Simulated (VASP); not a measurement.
# NiO2 (C2/m) in VASP: notebook

NiO2 is run at these levels: r2SCAN; tasks: relaxation of cell and atoms, single point.

All numbers are computed with VASP 6.6.1; they aren't measurements. Logs are shortened: lines on timing, memory, paths and dates and some standing lists are left out, and cuts for length are marked.

### Step 1. The cell of the first run

The structure is monoclinic, space group C2/m (No. 12). Conventional cell: a = 4.875 Å, b = 2.814 Å, c = 4.802 Å, α = 90.00°, β = 109.55°, γ = 90.00°. Within 2.5 Å of Ni (site symmetry 2/m) lie 6 O at 1.92 to 1.95 Å. Within 2.5 Å of O (site symmetry m) lie 3 Ni at 1.92 to 1.95 Å.

### Step 2. Relaxation of cell and atoms, r2SCAN

Contents of POSCAR:

```
NiO2
1.0
    2.4377000000     -1.4070500000      0.0000000000
    2.4377000000      1.4070500000      0.0000000000
   -1.6073200000      0.0000000000      4.5253100000
Ni O
1 2
Direct
    0.0000000000      0.0000000000      0.0000000000
    0.7380000000      0.7380000000      0.2310000000
    0.2620000000      0.2620000000      0.7690000000
```

Contents of INCAR.step1:

```
SYSTEM = NiO2
PREC = Accurate
ENCUT = 600
ISMEAR = 0
SIGMA = 0.1
LREAL = .False.
LASPH = .True.
NELM = 100
GGA = PE
ALGO = Normal
EDIFF = 1E-4
LWAVE = .True.
LCHARG = .False.
```

Contents of INCAR.step2:

```
SYSTEM = NiO2
PREC = Accurate
ENCUT = 600
EDIFF = 1E-7
ISMEAR = 0
SIGMA = 0.1
LREAL = .False.
LASPH = .True.
NELM = 100
ALGO = Normal
ISIF = 3
LWAVE = .False.
LCHARG = .False.
METAGGA = R2SCAN
LMIXTAU = .True.
IBRION = 2
NSW = 100
EDIFFG = -0.05
ISTART = 1
```

Contents of KPOINTS:

```
Automatic mesh
0
Gamma
  8 8 4
  0 0 0
```

Potentials or basis: VASP PAW PBE potentials, release 64 (Ni, O).

Run with:

```console
$ cat potpaw_PBE.64/Ni/POTCAR potpaw_PBE.64/O/POTCAR > POTCAR
$ cp INCAR.step1 INCAR
$ mpirun -np 1 vasp_std > vasp.out
$ cp INCAR.step2 INCAR
$ mpirun -np 1 vasp_std > vasp.out
```

OUTCAR:

```text
SYSTEM = NiO2
   PREC = Accurate
   ENCUT = 600
   EDIFF = 1E-7
   ISMEAR = 0
   LREAL = .False.
   LASPH = .True.
   NELM = 100
   ISIF = 3
   METAGGA = R2SCAN
   IBRION = 2
   NSW = 100
   EDIFFG = -0.05
   ISTART = 1

 ion  position               nearest neighbor table
   1  0.000  0.000  0.000-   2 1.92   2 1.92   3 1.92   3 1.92   2 1.95   3 1.95
   2  0.738  0.738  0.231-   1 1.92   1 1.92   1 1.95
   3  0.262  0.262  0.769-   1 1.92   1 1.92   1 1.95

  LATTYP: Found a base centered monoclinic cell.
 ALAT       =     4.8754000000
 B/A-ratio  =     0.5772039217
 C/A-ratio  =     0.9850025761
 COS(beta)  =    -0.3346992424

  Lattice vectors:

 A1 = (   2.4377000000,  -1.4070500000,   0.0000000000)
 A2 = (   2.4377000000,   1.4070500000,   0.0000000000)
 A3 = (  -1.6073200000,   0.0000000000,   4.5253100000)

Analysis of symmetry for initial positions (statically):
=====================================================================
 Subroutine PRICEL returns:
 Original cell was already a primitive cell.

 Routine SETGRP: Setting up the symmetry group for a
 base centered monoclinic supercell.

 Subroutine GETGRP returns: Found  4 space group operations
 (whereof  4 operations were pure point group operations)
 out of a pool of  4 trial point group operations.

The static configuration has the point symmetry C_2h.

Analysis of symmetry for dynamics (positions and initial velocities):
=====================================================================
 Subroutine PRICEL returns:
 Original cell was already a primitive cell.

 Routine SETGRP: Setting up the symmetry group for a
 base centered monoclinic supercell.

 Subroutine GETGRP returns: Found  4 space group operations
 (whereof  4 operations were pure point group operations)
 out of a pool of  4 trial point group operations.

The dynamic configuration has the point symmetry C_2h.

 Subroutine INISYM returns: Found  4 space group operations
 (whereof  4 operations are pure point group operations),
 and found     1 'primitive' translations

----------------------------------------------------------------------------------------

                                     Primitive cell

  volume of cell :      31.0433

  direct lattice vectors                    reciprocal lattice vectors
     2.437700000 -1.407050000  0.000000000     0.205111375 -0.355353399  0.072852383
     2.437700000  1.407050000  0.000000000     0.205111375  0.355353399  0.072852383
    -1.607320000  0.000000000  4.525310000     0.000000000  0.000000000  0.220979336

  length of vectors
     2.814635144  2.814635144  4.802281560     0.416718351  0.416718351  0.220979336

  position of ions in fractional coordinates (direct lattice)
     0.000000000  0.000000000  0.000000000
     0.738000000  0.738000000  0.231000000
     0.262000000  0.262000000  0.769000000

  ion indices of the primitive-cell ions
   primitive index   ion index
                 1           1
                 2           2
                 3           3

----------------------------------------------------------------------------------------

 KPOINTS: Automatic mesh

Automatic generation of k-mesh.
 Grid dimensions read from file:
 generate k-points for:    8    8    4

 Generating k-lattice:

  Cartesian coordinates                     Fractional coordinates (reciprocal lattice)
     0.025638922 -0.044419175  0.009106548     0.125000000 -0.000000000  0.000000000
     0.025638922  0.044419175  0.009106548    -0.000000000  0.125000000  0.000000000
     0.000000000  0.000000000  0.055244834     0.000000000  0.000000000  0.250000000

  Length of vectors
     0.052089794  0.052089794  0.055244834

  Shift w.r.t. Gamma in fractional coordinates (k-lattice)
     0.000000000  0.000000000  0.000000000

 Subroutine IBZKPT returns following result:
 ===========================================

 Found     78 irreducible k-points:

 Following reciprocal coordinates:
            Coordinates               Weight
  0.000000  0.000000  0.000000      1.000000
  0.125000 -0.000000  0.000000      4.000000
  0.250000 -0.000000  0.000000      4.000000
  0.375000 -0.000000 -0.000000      4.000000
  0.500000 -0.000000  0.000000      2.000000
  0.125000  0.125000  0.000000      2.000000
[... 16 lines left out ...]
  0.125000 -0.000000  0.250000      4.000000
  0.250000 -0.000000  0.250000      4.000000
 [... further k-points ...]
   k-points           NKPTS =     78   k-points in BZ     NKDIM =     78   number of bands    NBANDS=     15
   number of dos      NEDOS =    301   number of ions     NIONS =      3
   total plane-waves  NPLWV =  23040
   dimension x,y,z NGX =    24 NGY =   24 NGZ =   40
   dimension x,y,z NGXF=    48 NGYF=   48 NGZF=   80
   ions per type =               1   2
   NGX,Y,Z   is equivalent  to a cutoff of  14.18, 14.18, 13.85 a.u.
   NGXF,Y,Z  is equivalent  to a cutoff of  28.35, 28.35, 27.69 a.u.
 SYSTEM =  NiO2
   PREC   = accura    normal or accurate (medium, high low for compatibility)
   ISTART =      1    job   : 0-new  1-cont  2-samecut
   ICHARG =      0    charge: 1-file 2-atom 10-const
   ISPIN  =      1    spin polarized calculation?
   LNONCOLLINEAR =      F non collinear calculations
   LSORBIT =      F    spin-orbit coupling
   LASPH  =      T    aspherical Exc in radial PAW
   ENCUT  =  600.0 eV  44.10 Ry    6.64 a.u.   5.62  5.62  9.59*2*pi/ulx,y,z
   NELM   =    100;   NELMIN=  2; NELMDL=  0     # of ELM steps
   EDIFF  = 0.1E-06   stopping-criterion for ELM
   LREAL  =      F    real-space projection
   EDIFFG = -.5E-01   stopping-criterion for IOM
   NSW    =    100    number of steps for IOM
   IBRION =      2    ionic relax: 0-MD 1-quasi-New 2-CG
   NFREE  =      1    steps in history (QN), initial steepest desc. (CG)
   ISIF   =      3    stress and relaxation
   ISYM   =      2    0-nonsym 1-usesym 2-fastsym
   POTIM  = 0.5000    time-step for ionic-motion
   TEBEG  =    0.0;   TEEND  =   0.0 temperature during run
   PSTRESS=    0.0 pullay stress
   NELECT =      22.0000    total number of electrons
   NUPDOWN=      -1.0000    fix difference up-down
   EMIN   =  10.00;   EMAX   =-10.00  energy-range for DOS
   EFERMI =   0.00;   METHOD = LEGACY
   ISMEAR =     0;   SIGMA  =   0.10  broadening in eV -4-tet -1-fermi 0-gaus
   EFERMI_NEDOS =   21; number of points for ismear=-14 and -15
   IALGO  =     38    algorithm
   IMIX   =      4    mixing-type and parameters
     AMIX     =   0.40;   BMIX     =  1.00
     AMIX_MAG =   1.60;   BMIX_MAG =  1.00
  volume/ion in A,a.u.               =      10.35        69.83
  Fermi-wavevector in a.u.,A,eV,Ry     =   1.459575  2.758196 28.985288  2.130359
  Thomas-Fermi vector in A             =   2.576126
   LORBIT       =      0    0 simple, 1 ext, 2 COOP (PROOUT), +10 PAW based schemes
   METAGGA = R2SCAN    functional components
   LHFCALC =     F    Hartree Fock is set to
   AEXX    =    0.0000 exact exchange contribution
   IVDW    =     0    specifies the selected vdW correction
   LEPSILON=     F    determine dielectric tensor
   LRPA    =     F    only Hartree local field effects (RPA)
 conjugate gradient relaxation of ions
 non-spin polarized calculation
 Gauss-broadening in eV      SIGMA  =   0.10
  energy-cutoff  :      600.00
  volume of cell :       31.04
 maximum number of plane-waves:      1057
 NGX is ok and might be reduce to    24
   NGX = 11   NGY = 11   NGZ = 19

--------------------------------------- Ionic step        1  -------------------------------------------

 number of electron      22.0000003 magnetization

 Free energy of the ion-electron system (eV)
  ---------------------------------------------------
  ext. energy  EPLUGINS =         0.00000000
  ---------------------------------------------------
  free energy    TOTEN  =       -26.19761730 eV

  energy without entropy =      -26.19761730  energy(sigma->0) =      -26.19761730

------------------------ aborting loop because EDIFF is reached ----------------------------------------

  FORCE on cell =-STRESS in cart. coord.  units (eV):
  Direction    XX          YY          ZZ          XY          YZ          ZX
  --------------------------------------------------------------------------------------
  -------------------------------------------------------------------------------------
  Total       -3.1922282     -2.9096417     -4.1608947      0.0000000      0.0000000      0.4890539
  in kB     -164.7541623   -150.1695820   -214.7480311      0.0000000      0.0000000     25.2405714
  external PRESSURE =    -176.5572585 kB  Pullay stress =       0.0000000 kB
[... 92 lines left out ...]
  FREE ENERGIE OF THE ION-ELECTRON SYSTEM (eV)
  ---------------------------------------------------
  free  energy   TOTEN  =       -26.4456620136 eV

  energy  without entropy=      -26.4456620136  energy(sigma->0) =      -26.44566201

[... ionic steps 4 to 11 ...]

--------------------------------------- Ionic step       12  -------------------------------------------

 number of electron      21.9999995 magnetization

------------------------ aborting loop because EDIFF is reached ----------------------------------------

  FORCE on cell =-STRESS in cart. coord.  units (eV):
  Direction    XX          YY          ZZ          XY          YZ          ZX
  --------------------------------------------------------------------------------------
  -------------------------------------------------------------------------------------
  Total        0.0460936      0.1646053      0.2769033      0.0000000      0.0000000      0.0559341
  in kB        2.5129071      8.9738737     15.0960807      0.0000000      0.0000000      3.0493859
  external PRESSURE =       8.8609538 kB  Pullay stress =       0.0000000 kB
[... 59 lines left out ...]
  energy  without entropy=      -26.4693103129  energy(sigma->0) =      -26.46931031

--------------------------------------- Ionic step       14  -------------------------------------------

 number of electron      21.9999995 magnetization

 Free energy of the ion-electron system (eV)
  ---------------------------------------------------
  ext. energy  EPLUGINS =         0.00000000
  ---------------------------------------------------
  free energy    TOTEN  =       -26.47063138 eV

  energy without entropy =      -26.47063138  energy(sigma->0) =      -26.47063138

 E-fermi :   3.1082     XC(G=0): -11.8762

 val. band max:        2.6372067051   @ k =   0.1250   0.1250   0.5000
 cond. band min:       3.9703054033   @ k =   0.2500  -0.0000   0.2500
 fundamental gap:      1.3330986982
 Fermi energy:         3.1081880658

 k-point     1 :       0.0000    0.0000    0.0000
  band No.  band energies     occupation
      1     -17.9231      2.00000
      2     -15.3723      2.00000
      3      -3.3574      2.00000
      4      -2.8800      2.00000
      5      -2.8744      2.00000
      6       0.2592      2.00000
      7       0.2669      2.00000
      8       1.7811      2.00000
      9       1.8033      2.00000
     10       2.1144      2.00000
     11       2.2532      2.00000
     12       5.2803      0.00000
     13       5.2990      0.00000
     14      11.6063      0.00000
     15      14.9332      0.00000
[... 397 lines left out ...]
 k-point    24 :       0.2500   -0.0000    0.2500
  band No.  band energies     occupation
      1     -17.0732      2.00000
      2     -15.5940      2.00000
      3      -3.3323      2.00000
      4      -2.3800      2.00000
      5      -2.0183      2.00000
      6      -1.3377      2.00000
      7      -0.4740      2.00000
      8       1.0091      2.00000
      9       1.7758      2.00000
     10       1.8360      2.00000
     11       2.4439      2.00000
     12       3.9703      0.00000
     13       5.1250      0.00000
     14      14.8736      0.00000
     15      16.6130      0.00000

 [... further k-points ...]
[... 5 lines left out ...]
  --------------------------------------------------------------------------------------
  -------------------------------------------------------------------------------------
  Total        0.0230931      0.0412508      0.1461474      0.0000000      0.0000000     -0.0649616
  in kB        1.2397677      2.2145742      7.8460149      0.0000000      0.0000000     -3.4875062
  external PRESSURE =       3.7667856 kB  Pullay stress =       0.0000000 kB
[... 18 lines left out ...]
  FREE ENERGIE OF THE ION-ELECTRON SYSTEM (eV)
  ---------------------------------------------------
  free  energy   TOTEN  =       -26.4706313829 eV

  energy  without entropy=      -26.4706313829  energy(sigma->0) =      -26.47063138

 reached required accuracy - stopping structural energy minimisation
```

Run time: 11 min. Hardware: 1 thread of Intel Xeon 6975P-C (Granite Rapids), shared host; peak memory 0.2 GiB.

What came out:

```
Free energy                            : -26.4706 eV
Relaxed volume                         : 9.95 Å³/atom
Relaxed cell                           : a = 2.784 Å, b = 2.784 Å, c = 4.706 Å, α = 106.48°, β = 106.48°, γ = 59.96°
Space group after relaxing (to 0.05 Å) : C2/m (No. 12)
Energy gained by relaxing              : 91.0 meV/atom
Ionic steps                            : 14
Pressure after relaxing                : 0.4 GPa
Largest force after relaxing           : 0.037 eV/Å
Band gap on the k mesh                 : 1.33 eV, indirect (least direct gap 1.53 eV)
```

Forces in eV/Å, atoms in the order of the input:
```
Ni   0.000  0.000  0.000
O   -0.023  0.000  0.029
O    0.023  0.000 -0.029
```

The path:
| step | energy change (eV) | largest force (eV/Å) | pressure (GPa) | volume (Å³) |
| --- | --- | --- | --- | --- |
| 1 | 0.0000 | 2.1191 | -17.66 | 31.04 |
| 2 | 0.1671 | 2.6782 | 41.03 | 26.19 |
| 3 | -0.2480 | 0.4257 | 1.85 | 28.73 |
| 4 | -0.2484 | 0.3614 | 2.67 | 28.66 |
| 5 | -0.2484 | 0.3208 | 3.22 | 28.61 |
| 6 | -0.2670 | 0.1330 | 1.14 | 29.08 |
| 7 | -0.2670 | 0.1408 | 1.04 | 29.11 |
| 8 | -0.2689 | 0.1229 | -0.71 | 29.42 |
| 9 | -0.2693 | 0.0840 | -0.18 | 29.32 |
| 10 | -0.2701 | 0.0409 | 0.54 | 29.33 |
| 11 | -0.2702 | 0.0612 | 0.94 | 29.34 |
| 12 | -0.2706 | 0.0547 | 0.89 | 29.39 |
| 13 | -0.2717 | 0.0379 | 0.69 | 29.54 |
| 14 | -0.2730 | 0.0374 | 0.38 | 29.84 |

Final structure:
```
CELL_PARAMETERS angstrom
2.41180 -1.39147 0.01325
2.41180 1.39147 0.01325
-1.56557 0.00000 4.43780
ATOMIC_POSITIONS crystal
Ni 0.00000 0.00000 0.00000
O 0.73452 0.73452 0.21117
O 0.26548 0.26548 0.78883
```

Caveat: the PAW data sets were made with another functional, which shifts forces and pressure a little; the relaxation stopped at a loose force limit of 0.05 eV/Å, so its end isn't a converged minimum. A k mesh can miss the band edges.

(Part 1 of 2 ends here.)
